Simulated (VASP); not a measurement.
# Si5Mo (F-43m) in VASP: further runs

Runs on Si5Mo. Level: PBE. Tasks: single point.

Program: VASP 6.6.1. These are calculated values, not measurements. Logs are shortened: lines on timing, memory, paths and dates and some standing lists are left out, and cuts for length are marked.

## Step 1: The cell of the first run

Symmetry: F-43m, No. 216, cubic system. Conventional cell: a = 6.976 Å, b = 6.976 Å, c = 6.976 Å, α = 90.00°, β = 90.00°, γ = 90.00°. Within 3.8 Å of Si (site symmetry -43m) lie 12 Si at 2.89 Å and 4 Mo at 3.02 Å. Si (site symmetry 3m) has 9 Si at 2.47 to 2.89 Å and 3 Mo at 2.89 Å within 3.3 Å. Mo (site symmetry -43m) has 16 Si at 2.89 to 3.02 Å within 3.8 Å.

The cell was generated, and may not be a known phase.

## Step 2: Single point, PBE, collinear spin

INCAR

```
ALGO = Normal
EDIFF = 1E-6
ENCUT = 500
GGA = PE
GGA_COMPAT = F
ISIF = 2
ISMEAR = 0
ISPIN = 2
LASPH = T
LCHARG = F
LMAXMIX = 4
LORBIT = 11
LREAL = F
LWAVE = F
MAGMOM = 0 0 0 0 0 1
NBANDS = 30
NELM = 200
PREC = Accurate
SIGMA = 0.1
```

KPOINTS

```
k-points
0
Gamma
  4 4 4
```

POSCAR

```
Si5Mo
1.0
    0.0000000000      3.4880984611      3.4880984611
    3.4880984611      0.0000000000      3.4880984611
    3.4880984611      3.4880984611      0.0000000000
Si Mo
5 1
Direct
    0.7500000000      0.7500000000      0.7500000000
    0.3749592507      0.3749592507      0.8751222479
    0.3749592507      0.8751222479      0.3749592507
    0.3749592507      0.3749592507      0.3749592507
    0.8751222479      0.3749592507      0.3749592507
    0.0000000000      0.0000000000      0.0000000000
```

Potentials or basis: VASP PAW PBE potentials, release 64 (Si, Mo_sv).

Run with:

```sh
cat potpaw_PBE.64/Si/POTCAR potpaw_PBE.64/Mo_sv/POTCAR > POTCAR
mpirun -np 1 vasp_std > vasp.out
```

OUTCAR:

```text
EDIFF = 1E-6
   ENCUT = 500
   GGA = PE
   ISIF = 2
   ISMEAR = 0
   ISPIN = 2
   LASPH = T
   LORBIT = 11
   LREAL = F
   NELM = 200
   PREC = Accurate

 ion  position               nearest neighbor table
   1  0.750  0.750  0.750-   2 2.89   3 2.89   5 2.89   4 2.89   4 2.89   4 2.89   3 2.89   2 2.89
                             5 2.89   2 2.89   3 2.89   5 2.89   6 3.02   6 3.02   6 3.02   6 3.02
   2  0.375  0.375  0.875-   3 2.47   4 2.47   5 2.47   3 2.47   5 2.47   4 2.47   6 2.89   6 2.89
                             6 2.89   1 2.89   1 2.89   1 2.89
   3  0.375  0.875  0.375-   2 2.47   4 2.47   5 2.47   5 2.47   2 2.47   4 2.47   6 2.89   6 2.89
                             6 2.89   1 2.89   1 2.89   1 2.89
   4  0.375  0.375  0.375-   2 2.47   3 2.47   5 2.47   5 2.47   3 2.47   2 2.47   6 2.89   6 2.89
                             6 2.89   1 2.89   1 2.89   1 2.89
   5  0.875  0.375  0.375-   2 2.47   3 2.47   4 2.47   3 2.47   2 2.47   4 2.47   6 2.89   6 2.89
                             6 2.89   1 2.89   1 2.89   1 2.89
   6  0.000  0.000  0.000-   3 2.89   5 2.89   2 2.89   5 2.89   2 2.89   3 2.89   4 2.89   4 2.89
                             4 2.89   2 2.89   3 2.89   5 2.89   1 3.02   1 3.02   1 3.02   1 3.02

  LATTYP: Found a face centered cubic cell.
 ALAT       =     6.9761969222

  Lattice vectors:

 A1 = (   0.0000000000,   3.4880984611,   3.4880984611)
 A2 = (   3.4880984611,   0.0000000000,   3.4880984611)
 A3 = (   3.4880984611,   3.4880984611,   0.0000000000)

Analysis of symmetry for initial positions (statically):
=====================================================================
 Subroutine PRICEL returns:
 Original cell was already a primitive cell.

 Routine SETGRP: Setting up the symmetry group for a
 face centered cubic supercell.

 Subroutine GETGRP returns: Found 24 space group operations
 (whereof 24 operations were pure point group operations)
 out of a pool of 48 trial point group operations.

The static configuration has the point symmetry T_d .

Analysis of symmetry for dynamics (positions and initial velocities):
=====================================================================
 Subroutine PRICEL returns:
 Original cell was already a primitive cell.

 Routine SETGRP: Setting up the symmetry group for a
 face centered cubic supercell.

 Subroutine GETGRP returns: Found 24 space group operations
 (whereof 24 operations were pure point group operations)
 out of a pool of 48 trial point group operations.

The dynamic configuration has the point symmetry T_d .

Analysis of structural, dynamic, and magnetic symmetry:
=====================================================================
 Subroutine PRICEL returns:
 Original cell was already a primitive cell.

 Routine SETGRP: Setting up the symmetry group for a
 face centered cubic supercell.

 Subroutine GETGRP returns: Found 24 space group operations
 (whereof 24 operations were pure point group operations)
 out of a pool of 48 trial point group operations.

The overall configuration has the point symmetry T_d .

 Subroutine INISYM returns: Found 24 space group operations
 (whereof 24 operations are pure point group operations),
 and found     1 'primitive' translations

----------------------------------------------------------------------------------------

                                     Primitive cell

  volume of cell :      84.8782

  direct lattice vectors                    reciprocal lattice vectors
     0.000000000  3.488098461  3.488098461    -0.143344577  0.143344577  0.143344577
     3.488098461  0.000000000  3.488098461     0.143344577 -0.143344577  0.143344577
     3.488098461  3.488098461  0.000000000     0.143344577  0.143344577 -0.143344577

  length of vectors
     4.932916151  4.932916151  4.932916151     0.248280091  0.248280091  0.248280091

  position of ions in fractional coordinates (direct lattice)
     0.750000000  0.750000000  0.750000000
     0.374959251  0.374959251  0.875122248
     0.374959251  0.875122248  0.374959251
     0.374959251  0.374959251  0.374959251
     0.875122248  0.374959251  0.374959251
     0.000000000  0.000000000  0.000000000

  ion indices of the primitive-cell ions
   primitive index   ion index
[... 43 lines left out ...]
   k-points           NKPTS =      8   k-points in BZ     NKDIM =      8   number of bands    NBANDS=     30
   number of dos      NEDOS =    301   number of ions     NIONS =      6
   total plane-waves  NPLWV =  46656
   dimension x,y,z NGX =    36 NGY =   36 NGZ =   36
   dimension x,y,z NGXF=    72 NGYF=   72 NGZF=   72
   ions per type =               5   1
   NGX,Y,Z   is equivalent  to a cutoff of  12.13, 12.13, 12.13 a.u.
   NGXF,Y,Z  is equivalent  to a cutoff of  24.26, 24.26, 24.26 a.u.
 SYSTEM =  unknown system
   PREC   = accura    normal or accurate (medium, high low for compatibility)
   ISTART =      0    job   : 0-new  1-cont  2-samecut
   ICHARG =      2    charge: 1-file 2-atom 10-const
   ISPIN  =      2    spin polarized calculation?
   LNONCOLLINEAR =      F non collinear calculations
   LSORBIT =      F    spin-orbit coupling
   LASPH  =      T    aspherical Exc in radial PAW
   ENCUT  =  500.0 eV  36.75 Ry    6.06 a.u.   8.99  8.99  8.99*2*pi/ulx,y,z
   NELM   =    200;   NELMIN=  2; NELMDL= -5     # of ELM steps
   EDIFF  = 0.1E-05   stopping-criterion for ELM
   LREAL  =      F    real-space projection
   EDIFFG = 0.1E-04   stopping-criterion for IOM
   NSW    =      0    number of steps for IOM
   IBRION =     -1    ionic relax: 0-MD 1-quasi-New 2-CG
   NFREE  =      0    steps in history (QN), initial steepest desc. (CG)
   ISIF   =      2    stress and relaxation
   ISYM   =      2    0-nonsym 1-usesym 2-fastsym
   POTIM  = 0.5000    time-step for ionic-motion
   TEBEG  =    0.0;   TEEND  =   0.0 temperature during run
   PSTRESS=    0.0 pullay stress
   NELECT =      34.0000    total number of electrons
   NUPDOWN=      -1.0000    fix difference up-down
   EMIN   =  10.00;   EMAX   =-10.00  energy-range for DOS
   EFERMI =   0.00;   METHOD = LEGACY
   ISMEAR =     0;   SIGMA  =   0.10  broadening in eV -4-tet -1-fermi 0-gaus
   EFERMI_NEDOS =   21; number of points for ismear=-14 and -15
   IALGO  =     38    algorithm
   IMIX   =      4    mixing-type and parameters
     AMIX     =   0.40;   BMIX     =  1.00
     AMIX_MAG =   1.60;   BMIX_MAG =  1.00
  volume/ion in A,a.u.               =      14.15        95.46
  Fermi-wavevector in a.u.,A,eV,Ry     =   1.206801  2.280524 19.815105  1.456369
  Thomas-Fermi vector in A             =   2.342458
   LORBIT       =     11    0 simple, 1 ext, 2 COOP (PROOUT), +10 PAW based schemes
   GGA     = PE    functional components
   LHFCALC =     F    Hartree Fock is set to
   AEXX    =    0.0000 exact exchange contribution
   IVDW    =     0    specifies the selected vdW correction
   LEPSILON=     F    determine dielectric tensor
   LRPA    =     F    only Hartree local field effects (RPA)
 spin polarized calculation
 Gauss-broadening in eV      SIGMA  =   0.10
  energy-cutoff  :      500.00
  volume of cell :       84.88
 maximum number of plane-waves:      2180
   NGX = 17   NGY = 17   NGZ = 17

 number of electron      34.0000005 magnetization       0.0035217

 number of electron      34.0000005 magnetization      -0.0002448

 Free energy of the ion-electron system (eV)
  ---------------------------------------------------
  ext. energy  EPLUGINS =         0.00000000
  ---------------------------------------------------
  free energy    TOTEN  =       -35.02563183 eV

  energy without entropy =      -34.99313426  energy(sigma->0) =      -35.00938305

 E-fermi :  11.4916     XC(G=0): -11.7159

 val. band max:       11.4761544255   @ k =   0.2500   0.2500   0.0000
 cond. band min:      11.4960832235   @ k =  -0.2500   0.5000   0.2500
 fundamental gap:      0.0199287981
 Fermi energy:        11.4916266766

 spin component 1

 k-point     1 :       0.0000    0.0000    0.0000
  band No.  band energies     occupation
      1     -50.1075      1.00000
      2     -24.2012      1.00000
      3     -24.2012      1.00000
      4     -24.2012      1.00000
      5      -3.3968      1.00000
      6       3.2863      1.00000
[... 245 lines left out ...]
     28      16.9423      0.00000
     29      17.0437      0.00000
 Fermi energy:        11.4916266766

 spin component 2

 k-point     1 :       0.0000    0.0000    0.0000
  band No.  band energies     occupation
      1     -50.1076      1.00000
      2     -24.2013      1.00000
      3     -24.2013      1.00000
      4     -24.2013      1.00000
      5      -3.3968      1.00000
      6       3.2863      1.00000
[... 245 lines left out ...]
     28      16.9423      0.00000
     29      17.0437      0.00000
 [bands above 29 left out]

------------------------ aborting loop because EDIFF is reached ----------------------------------------

  FORCE on cell =-STRESS in cart. coord.  units (eV):
  Direction    XX          YY          ZZ          XY          YZ          ZX
  --------------------------------------------------------------------------------------
  -------------------------------------------------------------------------------------
  Total        0.0136676      0.0136676      0.0136676      0.0000000     -0.0000000      0.0000000
  in kB        0.2579926      0.2579926      0.2579926      0.0000000     -0.0000000      0.0000000
  external PRESSURE =       0.2579926 kB  Pullay stress =       0.0000000 kB

 VOLUME and BASIS-vectors are now :
 -----------------------------------------------------------------------------
  energy-cutoff  :      500.00
  volume of cell :       84.88
      direct lattice vectors                 reciprocal lattice vectors
     0.000000000  3.488098461  3.488098461    -0.143344577  0.143344577  0.143344577
     3.488098461  0.000000000  3.488098461     0.143344577 -0.143344577  0.143344577
     3.488098461  3.488098461  0.000000000     0.143344577  0.143344577 -0.143344577

 POSITION                                       TOTAL-FORCE (eV/Angst)
 -----------------------------------------------------------------------------------
      5.23215      5.23215      5.23215        -0.000000     -0.000000     -0.000000
      4.36041      4.36041      2.61579        -0.009406     -0.009406      0.009406
      4.36041      2.61579      4.36041        -0.009406      0.009406     -0.009406
      2.61579      2.61579      2.61579         0.009406      0.009406      0.009406
      2.61579      4.36041      4.36041         0.009406     -0.009406     -0.009406
      0.00000      0.00000      0.00000        -0.000000     -0.000000     -0.000000
 -----------------------------------------------------------------------------------
    total drift:                                0.000000      0.000000     -0.000000

  FREE ENERGIE OF THE ION-ELECTRON SYSTEM (eV)
  ---------------------------------------------------
  free  energy   TOTEN  =       -35.0256318344 eV

  energy  without entropy=      -34.9931342601  energy(sigma->0) =      -35.00938305

 total charge

# of ion       s       p       d       tot
------------------------------------------
    1        0.881   0.666   0.000   1.547
    2        0.786   0.814   0.000   1.599
    3        0.786   0.814   0.000   1.599
    4        0.786   0.814   0.000   1.599
    5        0.786   0.814   0.000   1.599
    6        2.203   6.101   3.945  12.249
--------------------------------------------------
tot          6.227  10.021   3.945  20.193

 magnetization (x)

# of ion       s       p       d       tot
------------------------------------------
    1        0.000  -0.000   0.000   0.000
    2       -0.000   0.000   0.000  -0.000
    3       -0.000   0.000   0.000  -0.000
    4       -0.000   0.000   0.000  -0.000
    5       -0.000   0.000   0.000  -0.000
    6       -0.000  -0.000  -0.000  -0.000
--------------------------------------------------
tot         -0.000  -0.000  -0.000  -0.000
```

Run time: 54 s. Hardware: 1 thread of Intel Xeon 8481C, shared host; peak memory 0.24 GiB.

Results:

```
Free energy                                           : -35.0256 eV
Pressure                                              : 0.0 GPa
Largest force                                         : 0.016 eV/Å
Band gap on the k mesh                                : zero (filled and empty bands overlap)
Net moment                                            : 0.00 μB per cell
Valence electrons inside the program's atomic spheres : Si 1.55, 1.60 (each value once); Mo 12.25
```

Forces on the atoms (eV/Å):
```
Si   0.000  0.000  0.000
Si  -0.009 -0.009  0.009
Si  -0.009  0.009 -0.009
Si   0.009  0.009  0.009
Si   0.009 -0.009 -0.009
Mo   0.000  0.000  0.000
```

Levels at points of the mesh, in eV from the Fermi level:
Spin up:
```csv
k point,band 15,band 16,band 17,band 18,band 19,band 20
"(0.00, 0.00, 0.00)",-4.58,-1.02,-1.02,-1.02,1.11,1.11
"(0.50, 0.00, 0.00)",-1.38,-0.36,0.09,0.09,0.21,0.21
"(0.50, 0.50, 0.00)",-1.72,-0.51,-0.08,0.08,0.08,1.19
```
Spin down:
```
           k point  band 14  band 15  band 16  band 17  band 18  band 19  band 20  band 21
(0.00, 0.00, 0.00)    -4.58    -4.58    -1.02    -1.02    -1.02     1.11     1.11     1.11
(0.50, 0.00, 0.00)    -3.11    -1.38    -0.36     0.09     0.09     0.21     0.21     1.74
(0.50, 0.50, 0.00)    -2.13    -1.72    -0.51    -0.08     0.08     0.08     1.19     1.19
```

Caveat: the k points lie up to 0.39 Å⁻¹ apart, too coarse for converged energies and pressures of a metal.

## Step 3: Single point, PBE

INCAR

```
SYSTEM = Si5Mo
PREC = Accurate
ENCUT = 500
EDIFF = 1E-6
ISMEAR = 1
SIGMA = 0.1
LREAL = .False.
LASPH = .True.
NELM = 120
ALGO = Normal
ISIF = 2
LWAVE = .False.
LCHARG = .True.
GGA = PE
LELF = .True.
LVHAR = .True.
NBANDS = 26
GGA_COMPAT = .False.
```

KPOINTS

```
Automatic mesh
0
Gamma
  10 10 10
  0 0 0
```

POSCAR

```
Si5Mo
1.0
    0.0000000000      3.4863001787      3.4863001787
    3.4863001787      0.0000000000      3.4863001787
    3.4863001787      3.4863001787      0.0000000000
Si Mo
5 1
Direct
    0.7500000000      0.7500000000      0.7500000000
    0.3754845799      0.3754845799      0.8735462604
    0.3754845799      0.8735462604      0.3754845799
    0.3754845799      0.3754845799      0.3754845799
    0.8735462604      0.3754845799      0.3754845799
    0.0000000000      0.0000000000      0.0000000000
```

Potentials or basis: VASP PAW PBE potentials, release 64 (Si, Mo_sv).

Run with:

```sh
cat potpaw_PBE.64/Si/POTCAR potpaw_PBE.64/Mo_sv/POTCAR > POTCAR
mpirun -np 1 vasp_std > vasp.out
```

Run time: 85 s. Hardware: 1 thread of Intel Xeon 8481C, shared host; peak memory 0.24 GiB.

Results (log left out):

| Property | Result |
| --- | --- |
| Free energy | -35.1474 eV |
| Pressure | 0.0 GPa |
| Largest force | 0.006 eV/Å |
| Band gap on the k mesh | zero (bands 17 and 18 overlap by 1.36 eV) |

Forces on the atoms (eV/Å):
```
Si   0.000  0.000  0.000
Si   0.003  0.003 -0.003
Si   0.003 -0.003  0.003
Si  -0.003 -0.003 -0.003
Si  -0.003  0.003  0.003
Mo   0.000  0.000  0.000
```

Levels at points of the mesh, in eV from the Fermi level:
```tsv
k point	band 14	band 15	band 16	band 17	band 18	band 19	band 20	band 21
(0.00, 0.00, 0.00)	-4.52	-4.52	-0.96	-0.96	-0.96	1.17	1.17	1.17
(0.50, 0.00, 0.00)	-3.05	-1.33	-0.30	0.12	0.12	0.27	0.27	1.77
(0.50, 0.50, 0.00)	-2.10	-1.67	-0.42	-0.02	0.12	0.12	1.24	1.24
```

The gap in the log of VASP goes by the Fermi energy; the results here count the filled bands.